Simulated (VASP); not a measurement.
Wanted: the native input for a VASP 6.6.1 run.

| Quantity | Value |
| --- | --- |
| Task | single point |
| Functional | PBEsol |
| Potentials or basis | VASP PAW PBE potentials, release 64 (Al, Si) |
| Cutoff | 400 eV |
| k mesh | 3 × 3 × 3 |
| Occupations | methfessel-paxton, width 0.1 eV |
| Spin | no spin polarisation |
| Dipole correction | no |
| Further INCAR settings | ALGO = Normal; EDIFF = 1e-06; NBANDS = 40 |

The structure of Al16Si (a cell with a defect) lies in POSCAR:

```
Al16Si
1.0
   -4.0389296000      4.0389296000      4.0389296000
    4.0389296000     -4.0389296000      4.0389296000
    4.0389296000      4.0389296000     -4.0389296000
Al Si
16 1
Direct
    0.0073050800     -0.0044530300      0.0152486100
   -0.0020973500      0.2027372000      0.7177242700
    0.0079108000      0.4982174900      0.5171399000
   -0.0023876700      0.7865677400      0.3019756900
    0.2302348300     -0.0217731000      0.7583109200
    0.2621100500      0.2768570100      0.4915208300
    0.1816292400      0.4742092000      0.2119138200
    0.3115597100      0.7796804500      0.0368009600
    0.4951768700      0.0536474600      0.5326611000
    0.4848824000      0.2580735700      0.2344382200
    0.4949506500      0.4689481300     -0.0514874600
    0.4855691900      0.7566748400      0.7322445800
    0.7787783700      0.0358530000      0.2490495700
    0.7135889100      0.2189323600      0.0008896900
    0.8746303400      0.5001608500      0.8818449500
    0.6185713000      0.7561339300      0.3698723100
    0.7459608300      0.6263564700      0.6244492900
```

These files were run (other wordings do the same):

INCAR

```
SYSTEM = Al16Si
PREC = Accurate
ENCUT = 400
EDIFF = 1E-6
ISMEAR = 1
SIGMA = 0.1
LREAL = .FALSE.
LASPH = .TRUE.
NELM = 120
ALGO = Normal
ISIF = 2
LWAVE = .FALSE.
LCHARG = .TRUE.
GGA = PS
LELF = .TRUE.
LVHAR = .TRUE.
NBANDS = 40
GGA_COMPAT = .FALSE.
```

KPOINTS

```
regular mesh
0
G
  3 3 3
  0 0 0
```

Potentials or basis: VASP PAW PBE potentials, release 64 (Al, Si).

Run with:

```console
$ cat potpaw_PBE.64/Al/POTCAR potpaw_PBE.64/Si/POTCAR > POTCAR
$ mpirun -np 1 vasp_std > vasp.out
```

Results of the run:

- Pressure: 9.7 GPa
- Largest force: 0.020 eV/Å
- Band gap on the k mesh: zero (bands 26 and 27 overlap by 1.31 eV)

Caveat: the k points lie up to 0.37 Å⁻¹ apart, too coarse for converged energies and pressures of a metal; the PAW data sets were made with another functional, which shifts forces and pressure a little.

Run time: 3.4 min on 1 thread of Intel Xeon 8259CL, on a shared host, peak memory 0.34 GiB.
